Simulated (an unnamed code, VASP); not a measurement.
# One calculation of BeH2, two programs

```
Be H
1.0
     2.60186    0.00000    0.00000
    -1.30093    2.25328    0.00000
     0.00000    0.00000    2.46092
Be H
1 2
Cartesian
  0.0000 0.0000 0.0000
  0.0000 1.5022 1.2305
  1.3009 0.7511 1.2305
```

Change from the starting cell: species swapped into the LaGa2 type (P6/mmm, No. 191).

Alike in both runs: functional PBE; k mesh 5 × 5 × 5; occupations gaussian, width 0.15 eV; no spin polarisation.

The unnamed code relaxed the structure, and its values are those at the end. VASP's run is a single point on that final structure, the one shown.

```csv
,VASP,unnamed code
version,VASP 6.6.1,unnamed code
potentials or method,"VASP PAW PBE potentials, release 64 (Be, H), cutoff 600 eV","scalar-relativistic, plane waves, PAW"
valence electrons in the cell,4,4
```

```tsv
	VASP	unnamed code	unnamed code less VASP
gap on the k mesh at the Fermi level (eV)	none	none	-
pressure (GPa)	-0.3	-0.3	0.00
```

A gap of «none» marks a metal or a gap that the smearing closes. With one functional, cell and mesh, what is left measures potentials, basis and numerics.

The k mesh is coarse, so the values compare programs but aren't converged.

How long it took:

|  | unnamed code | VASP |
| --- | --- | --- |
| wall time | 3 s | not given |
| run on | 1 thread | 1 core |
| processor | Intel Xeon 6975P-C (Granite Rapids) | Intel Xeon 8259CL |
| launch command | `dft run input.yaml --threads 1 --pin off --max-ram 2560MiB --backend cpu --events-out ev --progress --plain --runs-dir out` | `mpirun -np 1 vasp_std > vasp.out` |

Each run was timed once on a host shared with other jobs, which can slow it. The unnamed code's time covers its whole relaxation, of 12 steps. The unnamed code was a development build. These times show the scale of the cost.
